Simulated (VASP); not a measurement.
# MgO (I4mm) in VASP: notebook

The runs below take MgO through single point, with r2SCAN.

Everything below comes from runs of VASP 6.6.1. Logs are shortened: lines on timing, memory, paths and dates and some standing lists are left out, and cuts for length are marked.

**1. The cell of the first run**

It takes space group I4mm (No. 107, tetragonal). The conventional cell has a = 2.973 Å, b = 2.973 Å, c = 4.204 Å, α = 90.00°, β = 90.00°, γ = 90.00°. Within 2.7 Å of Mg (site symmetry 4mm) lie 6 O at 2.00 to 2.20 Å. O (site symmetry 4mm) has 6 Mg at 2.00 to 2.20 Å within 2.7 Å.

**2. Single point, r2SCAN (all Mg atoms moved -0.100 Å, as atom 1 along Cartesian [0 1 0])**

Input file POSCAR:

```
MgO
1.0
    0.0000000000      2.1021086852      2.1021086852
    2.1021086852      0.0000000000      2.1021086852
    2.1021086852      2.1021086852      0.0000000000
Mg O
1 1
Direct
   -0.0237856398      0.0237856398     -0.0237856398
    0.5000000000      0.5000000000      0.5000000000
```

Input file INCAR.step1:

```
SYSTEM = MgO
PREC     = Accurate       ! precision mode
ENCUT    = 920            ! plane-wave cutoff, eV
ISMEAR   = 0              ! smearing method
SIGMA    = 0.05           ! smearing width, eV
LREAL    = .False.        ! projectors in reciprocal space
LASPH    = .True.         ! aspherical terms in the spheres
NELM     = 120            ! most SCF steps
NBANDS   = 15             ! bands
GGA      = PE             ! functional
ALGO     = Normal         ! electronic algorithm
EDIFF    = 1E-5           ! SCF threshold, eV
LWAVE    = .True.         ! write WAVECAR
LCHARG   = .False.        ! write CHGCAR
GGA_COMPAT= .False.
```

Input file INCAR.step2:

```
SYSTEM = MgO
PREC     = Accurate       ! precision mode
ENCUT    = 920            ! plane-wave cutoff, eV
EDIFF    = 1E-6           ! SCF threshold, eV
ISMEAR   = 0              ! smearing method
SIGMA    = 0.05           ! smearing width, eV
LREAL    = .False.        ! projectors in reciprocal space
LASPH    = .True.         ! aspherical terms in the spheres
NELM     = 120            ! most SCF steps
ALGO     = Normal         ! electronic algorithm
ISIF     = 2              ! what is computed and relaxed
LWAVE    = .False.        ! write WAVECAR
LCHARG   = .False.        ! write CHGCAR
METAGGA  = R2SCAN         ! meta-GGA
LMIXTAU  = .True.       
NBANDS   = 15             ! bands
ISTART   = 1            
GGA_COMPAT= .False.
```

Input file KPOINTS:

```
regular mesh
0
Gamma
  10 10 10
  0 0 0
```

Potentials or basis: VASP PAW PBE potentials, release 64 (Mg_sv, O).

Command:

```console
> cat potpaw_PBE.64/Mg_sv/POTCAR potpaw_PBE.64/O/POTCAR > POTCAR
> cp INCAR.step1 INCAR
> mpirun -np 1 vasp_std > vasp.out
> cp INCAR.step2 INCAR
> mpirun -np 1 vasp_std > vasp.out
```

OUTCAR:

```text
SYSTEM = MgO
   PREC = Accurate
   ENCUT = 920
   EDIFF = 1E-6
   ISMEAR = 0
   LREAL = .False.
   LASPH = .True.
   NELM = 120
   ISIF = 2
   METAGGA = R2SCAN
   ISTART = 1

 ion  position               nearest neighbor table
   1  0.976  0.024  0.976-   2 2.00   2 2.10   2 2.10   2 2.10   2 2.10
   2  0.500  0.500  0.500-   1 2.00   1 2.10   1 2.10   1 2.10   1 2.10

  LATTYP: Found a face centered cubic cell.
 ALAT       =     4.2042173704

  Lattice vectors:

 A1 = (   0.0000000000,   2.1021086852,   2.1021086852)
 A2 = (   2.1021086852,   0.0000000000,   2.1021086852)
 A3 = (   2.1021086852,   2.1021086852,   0.0000000000)

Analysis of symmetry for initial positions (statically):
=====================================================================
 Subroutine PRICEL returns:
 Original cell was already a primitive cell.

 Routine SETGRP: Setting up the symmetry group for a
 face centered cubic supercell.

 Subroutine GETGRP returns: Found  8 space group operations
 (whereof  8 operations were pure point group operations)
 out of a pool of 48 trial point group operations.

The static configuration has the point symmetry C_4v.

Analysis of symmetry for dynamics (positions and initial velocities):
=====================================================================
 Subroutine PRICEL returns:
 Original cell was already a primitive cell.

 Routine SETGRP: Setting up the symmetry group for a
 face centered cubic supercell.

 Subroutine GETGRP returns: Found  8 space group operations
 (whereof  8 operations were pure point group operations)
 out of a pool of 48 trial point group operations.

The dynamic configuration has the point symmetry C_4v.

 Subroutine INISYM returns: Found  8 space group operations
 (whereof  8 operations are pure point group operations),
 and found     1 'primitive' translations

----------------------------------------------------------------------------------------

                                     Primitive cell

  volume of cell :      18.5779

  direct lattice vectors                    reciprocal lattice vectors
     0.000000000  2.102108685  2.102108685    -0.237856398  0.237856398  0.237856398
     2.102108685  0.000000000  2.102108685     0.237856398 -0.237856398  0.237856398
     2.102108685  2.102108685  0.000000000     0.237856398  0.237856398 -0.237856398

  length of vectors
     2.972830612  2.972830612  2.972830612     0.411979366  0.411979366  0.411979366

  position of ions in fractional coordinates (direct lattice)
     0.976214360  0.023785640  0.976214360
     0.500000000  0.500000000  0.500000000

  ion indices of the primitive-cell ions
   primitive index   ion index
                 1           1
                 2           2

----------------------------------------------------------------------------------------

 KPOINTS: regular mesh

Automatic generation of k-mesh.
 Grid dimensions read from file:
 generate k-points for:   10   10   10

 Generating k-lattice:

  Cartesian coordinates                     Fractional coordinates (reciprocal lattice)
    -0.023785640  0.023785640  0.023785640     0.100000000  0.000000000  0.000000000
     0.023785640 -0.023785640  0.023785640     0.000000000  0.100000000  0.000000000
     0.023785640  0.023785640 -0.023785640     0.000000000  0.000000000  0.100000000

  Length of vectors
     0.041197937  0.041197937  0.041197937

  Shift w.r.t. Gamma in fractional coordinates (k-lattice)
     0.000000000  0.000000000  0.000000000

 Subroutine IBZKPT returns following result:
 ===========================================

 Found    102 irreducible k-points:

 Following reciprocal coordinates:
            Coordinates               Weight
  0.000000  0.000000  0.000000      1.000000
  0.100000  0.000000  0.000000      8.000000
  0.200000  0.000000  0.000000      8.000000
  0.300000  0.000000  0.000000      8.000000
  0.400000  0.000000  0.000000      8.000000
  0.500000  0.000000  0.000000      4.000000
[... 16 lines left out ...]
 -0.100000  0.100000  0.000000      8.000000
  0.100000  0.000000 -0.100000      4.000000
 [... further k-points ...]
   k-points           NKPTS =    102   k-points in BZ     NKDIM =    102   number of bands    NBANDS=     15
   number of dos      NEDOS =    301   number of ions     NIONS =      2
   total plane-waves  NPLWV =  27000
   dimension x,y,z NGX =    30 NGY =   30 NGZ =   30
   dimension x,y,z NGXF=    60 NGYF=   60 NGZF=   60
   ions per type =               1   1
   NGX,Y,Z   is equivalent  to a cutoff of  16.78, 16.78, 16.78 a.u.
   NGXF,Y,Z  is equivalent  to a cutoff of  33.55, 33.55, 33.55 a.u.
 SYSTEM =  MgO
   PREC   = accura    normal or accurate (medium, high low for compatibility)
   ISTART =      1    job   : 0-new  1-cont  2-samecut
   ICHARG =      0    charge: 1-file 2-atom 10-const
   ISPIN  =      1    spin polarized calculation?
   LNONCOLLINEAR =      F non collinear calculations
   LSORBIT =      F    spin-orbit coupling
   LASPH  =      T    aspherical Exc in radial PAW
   ENCUT  =  920.0 eV  67.62 Ry    8.22 a.u.   7.35  7.35  7.35*2*pi/ulx,y,z
   NELM   =    120;   NELMIN=  2; NELMDL=  0     # of ELM steps
   EDIFF  = 0.1E-05   stopping-criterion for ELM
   LREAL  =      F    real-space projection
   EDIFFG = 0.1E-04   stopping-criterion for IOM
   NSW    =      0    number of steps for IOM
   IBRION =     -1    ionic relax: 0-MD 1-quasi-New 2-CG
   NFREE  =      0    steps in history (QN), initial steepest desc. (CG)
   ISIF   =      2    stress and relaxation
   ISYM   =      2    0-nonsym 1-usesym 2-fastsym
   POTIM  = 0.5000    time-step for ionic-motion
   TEBEG  =    0.0;   TEEND  =   0.0 temperature during run
   PSTRESS=    0.0 pullay stress
   NELECT =      16.0000    total number of electrons
   NUPDOWN=      -1.0000    fix difference up-down
   EMIN   =  10.00;   EMAX   =-10.00  energy-range for DOS
   EFERMI =   0.00;   METHOD = LEGACY
   ISMEAR =     0;   SIGMA  =   0.05  broadening in eV -4-tet -1-fermi 0-gaus
   EFERMI_NEDOS =   21; number of points for ismear=-14 and -15
   IALGO  =     38    algorithm
   IMIX   =      4    mixing-type and parameters
     AMIX     =   0.40;   BMIX     =  1.00
     AMIX_MAG =   1.60;   BMIX_MAG =  1.00
  volume/ion in A,a.u.               =       9.29        62.68
  Fermi-wavevector in a.u.,A,eV,Ry     =   1.557577  2.943395 33.008382  2.426048
  Thomas-Fermi vector in A             =   2.661207
   LORBIT       =      0    0 simple, 1 ext, 2 COOP (PROOUT), +10 PAW based schemes
   METAGGA = R2SCAN    functional components
   LHFCALC =     F    Hartree Fock is set to
   AEXX    =    0.0000 exact exchange contribution
   IVDW    =     0    specifies the selected vdW correction
   LEPSILON=     F    determine dielectric tensor
   LRPA    =     F    only Hartree local field effects (RPA)
 non-spin polarized calculation
 Gauss-broadening in eV      SIGMA  =   0.05
  energy-cutoff  :      920.00
  volume of cell :       18.58
 maximum number of plane-waves:      1243
 NGX is ok and might be reduce to    30

 number of electron      15.9999996 magnetization

 Free energy of the ion-electron system (eV)
  ---------------------------------------------------
  ext. energy  EPLUGINS =         0.00000000
  ---------------------------------------------------
  free energy    TOTEN  =       -16.12521339 eV

  energy without entropy =      -16.12521339  energy(sigma->0) =      -16.12521339

 E-fermi :   2.8213     XC(G=0): -12.0681

 val. band max:        2.5341232804   @ k =   0.0000   0.0000   0.0000
 cond. band min:       8.2305974576   @ k =   0.0000   0.0000   0.0000
 fundamental gap:      5.6964741772
 Fermi energy:         2.8212565830

 k-point     1 :       0.0000    0.0000    0.0000
  band No.  band energies     occupation
      1     -72.3939      2.00000
      2     -37.4800      2.00000
      3     -37.4799      2.00000
      4     -37.4799      2.00000
      5     -15.6764      2.00000
      6       2.5203      2.00000
      7       2.5341      2.00000
      8       2.5341      2.00000
      9       8.2306      0.00000
     10      19.4581      0.00000
     11      19.4788      0.00000
     12      19.4788      0.00000
     13      23.5342      0.00000
     14      25.4035      0.00000
     15      25.4360      0.00000

 k-point     2 :       0.1000    0.0000    0.0000
  band No.  band energies     occupation
      1     -72.3929      2.00000
      2     -37.4884      2.00000
      3     -37.4807      2.00000
      4     -37.4807      2.00000
      5     -15.5687      2.00000
      6       1.9009      2.00000
      7       2.4601      2.00000
      8       2.4650      2.00000
      9       8.8423      0.00000
     10      18.2004      0.00000
     11      19.7215      0.00000
     12      19.7306      0.00000
     13      24.7163      0.00000
     14      24.7405      0.00000
     15      25.2880      0.00000

 k-point     3 :       0.2000    0.0000    0.0000
  band No.  band energies     occupation
      1     -72.3906      2.00000
      2     -37.5105      2.00000
      3     -37.4828      2.00000
      4     -37.4828      2.00000
      5     -15.2742      2.00000
      6       0.5890      2.00000
      7       2.2844      2.00000
      8       2.2895      2.00000
      9      10.0541      0.00000
     10      16.6754      0.00000
     11      20.2338      0.00000
     12      20.2484      0.00000
     13      24.0373      0.00000
     14      24.0859      0.00000
     15      26.4903      0.00000
[... 343 lines left out ...]
 k-point    23 :      -0.1000    0.1000    0.0000
  band No.  band energies     occupation
      1     -72.3916      2.00000
      2     -37.4992      2.00000
      3     -37.4854      2.00000
      4     -37.4806      2.00000
      5     -15.4000      2.00000
      6       1.1934      2.00000
      7       2.1984      2.00000
      8       2.4071      2.00000
      9       9.6433      0.00000
     10      17.1040      0.00000
     11      19.9302      0.00000
     12      20.1667      0.00000
     13      23.4385      0.00000
     14      24.8566      0.00000
     15      26.9047      0.00000

 k-point    24 :       0.1000    0.0000   -0.1000
  band No.  band energies     occupation
      1     -72.3916      2.00000
      2     -37.4991      2.00000
      3     -37.4855      2.00000
      4     -37.4806      2.00000
      5     -15.4002      2.00000
      6       1.1897      2.00000
      7       2.1972      2.00000
      8       2.4113      2.00000
      9       9.6512      0.00000
     10      17.0916      0.00000
     11      19.9461      0.00000
     12      20.1562      0.00000
     13      23.3789      0.00000
     14      24.8627      0.00000
     15      26.9767      0.00000

 [... further k-points ...]

------------------------ aborting loop because EDIFF is reached ----------------------------------------

  FORCE on cell =-STRESS in cart. coord.  units (eV):
  Direction    XX          YY          ZZ          XY          YZ          ZX
  --------------------------------------------------------------------------------------
  -------------------------------------------------------------------------------------
  Total        0.0355843      0.4870341      0.0355843      0.0000000      0.0000000      0.0000000
  in kB        3.0688386     42.0024340      3.0688386      0.0000000      0.0000000      0.0000000
  external PRESSURE =      16.0467037 kB  Pullay stress =       0.0000000 kB

 VOLUME and BASIS-vectors are now :
 -----------------------------------------------------------------------------
  energy-cutoff  :      920.00
  volume of cell :       18.58
      direct lattice vectors                 reciprocal lattice vectors
     0.000000000  2.102108685  2.102108685    -0.237856398  0.237856398  0.237856398
     2.102108685  0.000000000  2.102108685     0.237856398 -0.237856398  0.237856398
     2.102108685  2.102108685  0.000000000     0.237856398  0.237856398 -0.237856398

 POSITION                                       TOTAL-FORCE (eV/Angst)
 -----------------------------------------------------------------------------------
      2.10211      4.10422      2.10211         0.000000      0.608017      0.000000
      2.10211      2.10211      2.10211         0.000000     -0.608017      0.000000
 -----------------------------------------------------------------------------------
    total drift:                               -0.000000     -0.022571     -0.000000

  FREE ENERGIE OF THE ION-ELECTRON SYSTEM (eV)
  ---------------------------------------------------
  free  energy   TOTEN  =       -16.1252133884 eV

  energy  without entropy=      -16.1252133884  energy(sigma->0) =      -16.12521339
```

It took 4.4 min on 1 thread of Intel Xeon Platinum 8259CL at 2.50GHz (Skylake/Cascade Lake), shared host; peak memory 0.21 GiB.

Results:

```
Free energy            : -16.1252 eV
Pressure               : 1.6 GPa
Largest force          : 0.608 eV/Å
Band gap on the k mesh : 5.70 eV
```

Forces on the atoms (eV/Å):
```
Mg   0.000  0.608  0.000
O    0.000 -0.608  0.000
```

Stress tensor (GPa, compression positive):
```
0.31 0.00 0.00
0.00 4.20 0.00
0.00 0.00 0.31
```

Caveat: the cell differs from its parent crystal (all Mg atoms moved -0.100 Å, as atom 1 along Cartesian [0 1 0]); the PAW data sets were made with another functional, which shifts forces and pressure a little.

**3. Single point, r2SCAN (all Mg atoms moved +0.050 Å, as atom 1 along Cartesian [0 1 0])**

POSCAR, as its differences from that of step 2:

```diff
@@ -8,3 +8,3 @@
 Direct
-   -0.0237856398      0.0237856398     -0.0237856398
+    0.0118928199     -0.0118928199      0.0118928199
     0.5000000000      0.5000000000      0.5000000000
```

Input file INCAR.step1:

```
  ALGO = Normal
  EDIFF = 1E-5
  ENCUT = 920
  GGA = PE
  GGA_COMPAT = F
  ISMEAR = 0
  LASPH = T
  LCHARG = F
  LREAL = F
  LWAVE = T
  NBANDS = 15
  NELM = 120
  PREC = Accurate
  SIGMA = 0.05
```

Input file INCAR.step2:

```
  ALGO = Normal
  EDIFF = 1E-6
  ENCUT = 920
  GGA_COMPAT = F
  ISIF = 2
  ISMEAR = 0
  ISTART = 1
  LASPH = T
  LCHARG = T
  LELF = T
  LMIXTAU = T
  LREAL = F
  LVHAR = T
  LWAVE = F
  METAGGA = R2SCAN
  NBANDS = 15
  NELM = 120
  PREC = Accurate
  SIGMA = 0.05
```

Input file KPOINTS:

```
k-points
0
Gamma
  10 10 10
```

Potentials or basis: VASP PAW PBE potentials, release 64 (Mg_sv, O).

Command:

```console
> cat potpaw_PBE.64/Mg_sv/POTCAR potpaw_PBE.64/O/POTCAR > POTCAR
> cp INCAR.step1 INCAR
> mpirun -np 1 vasp_std > vasp.out
> cp INCAR.step2 INCAR
> mpirun -np 1 vasp_std > vasp.out
```

Run time: 3.5 min. Hardware: 1 thread of AMD EPYC 7R13 (Zen 3), shared host; peak memory 0.18 GiB.

Results (log left out):

- Free energy: -16.1478 eV
- Pressure: 0.8 GPa
- Largest force: 0.314 eV/Å
- Band gap on the k mesh: 5.70 eV

Forces on the atoms (eV/Å):
```
Mg   0.000 -0.314  0.000
O    0.000  0.314  0.000
```

Stress tensor (GPa, compression positive):
```
0.45 0.00 0.00
0.00 1.47 0.00
0.00 0.00 0.45
```

Levels at points of the mesh, in eV from the valence-band top:
```csv
k point,band 5,band 6,band 7,band 8,band 9,band 10,band 11,band 12
"(0.00, 0.00, 0.00)",-18.21,0.00,0.00,0.00,5.70,16.90,16.91,16.91
"(0.50, 0.00, 0.00)",-16.92,-4.62,-0.68,-0.68,8.87,13.90,17.57,17.58
"(0.50, 0.50, 0.00)",-16.71,-4.09,-1.37,-1.37,10.06,11.20,14.38,20.55
"(0.50, 0.00, 0.50)",-16.71,-4.09,-1.37,-1.37,10.05,11.20,14.38,20.55
```

Caveat: the cell differs from its parent crystal (all Mg atoms moved +0.050 Å, as atom 1 along Cartesian [0 1 0]); the PAW data sets were made with another functional, which shifts forces and pressure a little.
